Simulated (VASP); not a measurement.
Input of a VASP 6.6.1 run:

Contents of POSCAR:

```
AgCl
1.0
    0.0000000000      2.7726630000      2.7726630000
    2.7726630000      0.0000000000      2.7726630000
    2.7726630000      2.7726630000      0.0000000000
Ag Cl
1 1
Direct
    0.0000000000      0.0000000000      0.0000000000
    0.5000000000      0.5000000000      0.5000000000
```

INCAR.step1

```
SYSTEM = AgCl
PREC = Accurate ; ENCUT = 550
ISMEAR = 0 ; SIGMA = 0.02
LREAL = .False. ; LASPH = .True.
NELM = 120 ; GGA = PE
ALGO = Normal ; EDIFF = 1E-5
LWAVE = .True. ; LCHARG = .False.
GGA_COMPAT = .False. ; IBRION = 2
ISIF = 3 ; EDIFFG = -0.005
NELMIN = 4 ; NSW = 100
```

File INCAR.step2:

```
SYSTEM = AgCl
PREC = Accurate ; ENCUT = 550
EDIFF = 1E-7 ; ISMEAR = 0
SIGMA = 0.02 ; LREAL = .False.
LASPH = .True. ; NELM = 120
ALGO = Normal ; ISIF = 3
LWAVE = .False. ; LCHARG = .False.
METAGGA = R2SCAN ; LMIXTAU = .True.
IBRION = 2 ; NSW = 70
EDIFFG = -0.02 ; ISTART = 1
GGA_COMPAT = .False. ; NELMIN = 4
```

The input KPOINTS:

```
Automatic mesh
0
Gamma
  8 8 8
  0 0 0
```

Potentials or basis: VASP PAW PBE potentials, release 64 (Ag, Cl).

Launch:

```sh
$ cat potpaw_PBE.64/Ag/POTCAR potpaw_PBE.64/Cl/POTCAR > POTCAR
$ cp INCAR.step1 INCAR
$ mpirun -np 1 vasp_std > vasp.out
$ cp INCAR.step2 INCAR
$ mpirun -np 1 vasp_std > vasp.out
```

(1) What does it give for the band gap on the k mesh?

## Answers

(1) 1.42 eV (least direct gap 3.70 eV).

Caveat: the relaxation stopped at its first step, so nothing moved.

Run time: the r2SCAN cell relaxation behind this (2 atoms in its input) took 2.2 min of wall time on one MPI rank of Intel Xeon 8481C. The host was shared with other jobs.
